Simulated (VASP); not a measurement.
# Hf2SiO4 (Cmmm) in VASP: single point with PBE

Aim: the single point of Hf2SiO4 with PBE.

Program: VASP 6.6.1. These are calculated values, not measurements. Logs are shortened: lines on timing, memory, paths and dates and some standing lists are left out, and cuts for length are marked.

**1. The cell of the first run**

It takes space group Cmmm (No. 65, orthorhombic). The conventional cell has a = 6.322 Å, b = 7.369 Å, c = 6.047 Å, α = 90.00°, β = 90.00°, γ = 90.00°. Hf (site symmetry 2/m) has 4 O at 2.28 Å and 2 Si at 2.43 Å within 3.0 Å. Within 3.2 Å of Si (site symmetry mmm) lie 4 Hf at 2.43 Å and 4 O at 3.15 Å. Within 2.3 Å of O (site symmetry m) lie 1 O at 1.62 Å and 2 Hf at 2.28 Å.

The cell was generated, and may not be a known phase.

**2. Single point, PBE**

File INCAR:

```
SYSTEM = Hf2SiO4
ALGO = Normal
EDIFF = 1E-6
ENCUT = 600
GGA = PE
GGA_COMPAT = .False.
ISIF = 2
ISMEAR = 0
LASPH = .True.
LCHARG = .False.
LREAL = .False.
LWAVE = .False.
NBANDS = 33
NELM = 120
PREC = Accurate
SIGMA = 0.2
```

File KPOINTS:

```
k-points
0
Gamma
  4 4 3
  0 0 0
```

File POSCAR:

```
Hf2SiO4
1.0
    3.1608231730     -3.6846941081      0.0000000000
    3.1608231730      3.6846941081      0.0000000000
    0.0000000000      0.0000000000      6.0471537772
Hf Si O
2 1 4
Direct
    0.0000000000      0.5000000000      0.5000000000
    0.5000000000      0.0000000000      0.5000000000
    0.0000000000      0.0000000000      0.5000000000
    0.3903840404      0.6096159596      0.7118835791
    0.6096159596      0.3903840404      0.7118835791
    0.6096159596      0.3903840404      0.2881164209
    0.3903840404      0.6096159596      0.2881164209
```

Potentials or basis: VASP PAW PBE potentials, release 64 (Hf_pv, Si, O).

Launch:

```sh
cat potpaw_PBE.64/Hf_pv/POTCAR potpaw_PBE.64/Si/POTCAR potpaw_PBE.64/O/POTCAR > POTCAR
mpirun -np 1 vasp_std > vasp.out
```

OUTCAR:

```text
SYSTEM = Hf2SiO4
   EDIFF = 1E-6
   ENCUT = 600
   GGA = PE
   ISIF = 2
   ISMEAR = 0
   LASPH = .True.
   LREAL = .False.
   NELM = 120
   PREC = Accurate

 ion  position               nearest neighbor table
   1  0.000  0.500  0.500-   4 2.28   5 2.28   6 2.28   7 2.28   3 2.43   3 2.43   2 3.16   2 3.16
                             2 3.68   2 3.68
   2  0.500  0.000  0.500-   4 2.28   5 2.28   6 2.28   7 2.28   3 2.43   3 2.43   1 3.16   1 3.16
                             1 3.68   1 3.68
   3  0.000  0.000  0.500-   1 2.43   2 2.43   1 2.43   2 2.43
   4  0.390  0.610  0.712-   5 1.62   2 2.28   1 2.28
   5  0.610  0.390  0.712-   4 1.62   2 2.28   1 2.28
   6  0.610  0.390  0.288-   7 1.62   2 2.28   1 2.28
   7  0.390  0.610  0.288-   6 1.62   2 2.28   1 2.28

  LATTYP: Found a base centered orthorhombic cell.
 ALAT       =     6.3216463460
 B/A-ratio  =     1.1657387669
 C/A-ratio  =     0.9565789426

  Lattice vectors:

 A1 = (   3.1608231730,  -3.6846941081,   0.0000000000)
 A2 = (   3.1608231730,   3.6846941081,   0.0000000000)
 A3 = (   0.0000000000,   0.0000000000,   6.0471537772)

Analysis of symmetry for initial positions (statically):
=====================================================================
 Subroutine PRICEL returns:
 Original cell was already a primitive cell.

 Routine SETGRP: Setting up the symmetry group for a
 base centered orthorhombic supercell.

 Subroutine GETGRP returns: Found  8 space group operations
 (whereof  8 operations were pure point group operations)
 out of a pool of  8 trial point group operations.

The static configuration has the point symmetry D_2h.

Analysis of symmetry for dynamics (positions and initial velocities):
=====================================================================
 Subroutine PRICEL returns:
 Original cell was already a primitive cell.

 Routine SETGRP: Setting up the symmetry group for a
 base centered orthorhombic supercell.

 Subroutine GETGRP returns: Found  8 space group operations
 (whereof  8 operations were pure point group operations)
 out of a pool of  8 trial point group operations.

The dynamic configuration has the point symmetry D_2h.

 Subroutine INISYM returns: Found  8 space group operations
 (whereof  8 operations are pure point group operations),
 and found     1 'primitive' translations

----------------------------------------------------------------------------------------

                                     Primitive cell

  volume of cell :     140.8584
[... 93 lines left out ...]
   NFREE  =      0    steps in history (QN), initial steepest desc. (CG)
   ISIF   =      2    stress and relaxation
   ISYM   =      2    0-nonsym 1-usesym 2-fastsym
   POTIM  = 0.5000    time-step for ionic-motion
   TEBEG  =    0.0;   TEEND  =   0.0 temperature during run
   PSTRESS=    0.0 pullay stress
   NELECT =      48.0000    total number of electrons
   NUPDOWN=      -1.0000    fix difference up-down
   EMIN   =  10.00;   EMAX   =-10.00  energy-range for DOS
   EFERMI =   0.00;   METHOD = LEGACY
   ISMEAR =     0;   SIGMA  =   0.20  broadening in eV -4-tet -1-fermi 0-gaus
   EFERMI_NEDOS =   21; number of points for ismear=-14 and -15
   IALGO  =     38    algorithm
   IMIX   =      4    mixing-type and parameters
     AMIX     =   0.40;   BMIX     =  1.00
     AMIX_MAG =   1.60;   BMIX_MAG =  1.00
  volume/ion in A,a.u.               =      20.12       135.79
  Fermi-wavevector in a.u.,A,eV,Ry     =   1.143478  2.160859 17.790178  1.307541
  Thomas-Fermi vector in A             =   2.280173
   LORBIT       =      0    0 simple, 1 ext, 2 COOP (PROOUT), +10 PAW based schemes
   GGA     = PE    functional components
   LHFCALC =     F    Hartree Fock is set to
   AEXX    =    0.0000 exact exchange contribution
   IVDW    =     0    specifies the selected vdW correction
   LEPSILON=     F    determine dielectric tensor
   LRPA    =     F    only Hartree local field effects (RPA)
 non-spin polarized calculation
 Gauss-broadening in eV      SIGMA  =   0.20
  energy-cutoff  :      600.00
  volume of cell :      140.86
 maximum number of plane-waves:      4718
 NGX is ok and might be reduce to    40
   NGX = 19   NGY = 19   NGZ = 25

 number of electron      47.9999999 magnetization

 Free energy of the ion-electron system (eV)
  ---------------------------------------------------
  ext. energy  EPLUGINS =         0.00000000
  ---------------------------------------------------
  free energy    TOTEN  =       -50.26310770 eV

  energy without entropy =      -50.23206324  energy(sigma->0) =      -50.24758547

 E-fermi :   1.0400     XC(G=0):  -8.2921

 val. band max:        1.0396730068   @ k =   0.0000   0.0000   0.3333
 cond. band min:       1.0994566434   @ k =   0.5000   0.0000   0.0000
 fundamental gap:      0.0597836366
 Fermi energy:         1.0400493280

 k-point     1 :       0.0000    0.0000    0.0000
  band No.  band energies     occupation
      1     -30.0791      2.00000
      2     -30.0289      2.00000
      3     -29.9357      2.00000
      4     -29.9171      2.00000
      5     -29.8478      2.00000
      6     -29.5257      2.00000
[... 493 lines left out ...]
     32       6.2319      0.00000
     33       7.2367      0.00000

------------------------ aborting loop because EDIFF is reached ----------------------------------------

  FORCE on cell =-STRESS in cart. coord.  units (eV):
  Direction    XX          YY          ZZ          XY          YZ          ZX
  --------------------------------------------------------------------------------------
  -------------------------------------------------------------------------------------
  Total       -0.5060494     -0.2406807     -0.1362532      0.0000000      0.0000000      0.0000000
  in kB       -5.7560009     -2.7375952     -1.5497959      0.0000000      0.0000000      0.0000000
  external PRESSURE =      -3.3477973 kB  Pullay stress =       0.0000000 kB

 VOLUME and BASIS-vectors are now :
 -----------------------------------------------------------------------------
  energy-cutoff  :      600.00
  volume of cell :      140.86
      direct lattice vectors                 reciprocal lattice vectors
     3.160823173 -3.684694108  0.000000000     0.158186641 -0.135696474  0.000000000
     3.160823173  3.684694108  0.000000000     0.158186641  0.135696474  0.000000000
     0.000000000  0.000000000  6.047153777     0.000000000  0.000000000  0.165367053

 POSITION                                       TOTAL-FORCE (eV/Angst)
 -----------------------------------------------------------------------------------
      1.58041      1.84235      3.02358        -0.000000     -0.000000     -0.000000
      1.58041     -1.84235      3.02358        -0.000000     -0.000000     -0.000000
      0.00000      0.00000      3.02358         0.000000     -0.000000     -0.000000
      3.16082      0.80780      4.30487        -0.000000      0.083217     -0.079498
      3.16082     -0.80780      4.30487        -0.000000     -0.083217     -0.079498
      3.16082     -0.80780      1.74228        -0.000000     -0.083217      0.079498
      3.16082      0.80780      1.74228        -0.000000      0.083217      0.079498
 -----------------------------------------------------------------------------------
    total drift:                               -0.000000     -0.000000     -0.000000

  FREE ENERGIE OF THE ION-ELECTRON SYSTEM (eV)
  ---------------------------------------------------
  free  energy   TOTEN  =       -50.2631077026 eV

  energy  without entropy=      -50.2320632420  energy(sigma->0) =      -50.24758547
```

OSZICAR:

```text
N       E                     dE             d eps       ncg     rms          rms(c)
DAV:   1     0.316577923881E+03    0.31658E+03   -0.26641E+04   940   0.148E+03
DAV:   2    -0.293307739022E+02   -0.34591E+03   -0.32607E+03  1183   0.344E+02
DAV:   3    -0.557020381372E+02   -0.26371E+02   -0.25532E+02  1158   0.838E+01
DAV:   4    -0.562955591932E+02   -0.59352E+00   -0.59049E+00  1136   0.133E+01
DAV:   5    -0.563132287393E+02   -0.17670E-01   -0.17657E-01  1175   0.208E+00    0.696E+01
DAV:   6    -0.509736503216E+02    0.53396E+01   -0.24485E+01  1071   0.219E+01    0.507E+01
DAV:   7    -0.506331288329E+02    0.34052E+00   -0.56349E+00  1061   0.137E+01    0.137E+01
DAV:   8    -0.502654217594E+02    0.36771E+00   -0.15364E+00  1206   0.637E+00    0.250E+00
DAV:   9    -0.502611811929E+02    0.42406E-02   -0.15480E-01  1078   0.177E+00    0.175E+00
DAV:  10    -0.502619881309E+02   -0.80694E-03   -0.80290E-03  1183   0.450E-01    0.560E-01
DAV:  11    -0.502626647966E+02   -0.67667E-03   -0.16090E-03  1078   0.204E-01    0.476E-01
DAV:  12    -0.502630903787E+02   -0.42558E-03   -0.84226E-04  1128   0.159E-01    0.215E-01
DAV:  13    -0.502630836734E+02    0.67054E-05   -0.64067E-05  1111   0.460E-02    0.762E-02
DAV:  14    -0.502631069230E+02   -0.23250E-04   -0.38541E-05   999   0.351E-02    0.114E-02
DAV:  15    -0.502631077026E+02   -0.77959E-06   -0.15517E-06   872   0.671E-03
   1 F= -.50263108E+02 E0= -.50247585E+02  d E =-.310445E-01
```

Run time: 86 s. Hardware: 1 thread of Intel Xeon 8481C, shared host; peak memory 0.29 GiB.

What came out:

| Quantity | Value |
| --- | --- |
| Free energy | -50.2631 eV |
| Pressure | -0.3 GPa |
| Largest force | 0.115 eV/Å |
| Band gap on the k mesh | 0.06 eV (least direct gap 0.11 eV) |

Forces on the atoms (eV/Å):
```
Hf   0.000  0.000  0.000
Hf   0.000  0.000  0.000
Si   0.000  0.000  0.000
O    0.000  0.083 -0.079
O    0.000 -0.083 -0.079
O    0.000 -0.083  0.079
O    0.000  0.083  0.079
```

Stress tensor (GPa, compression positive):
```
-0.58  0.00  0.00
 0.00 -0.27  0.00
 0.00  0.00 -0.15
```

Caveat: spin-orbit coupling is left out, which moves the levels of the heavy elements. A k mesh can miss the band edges.
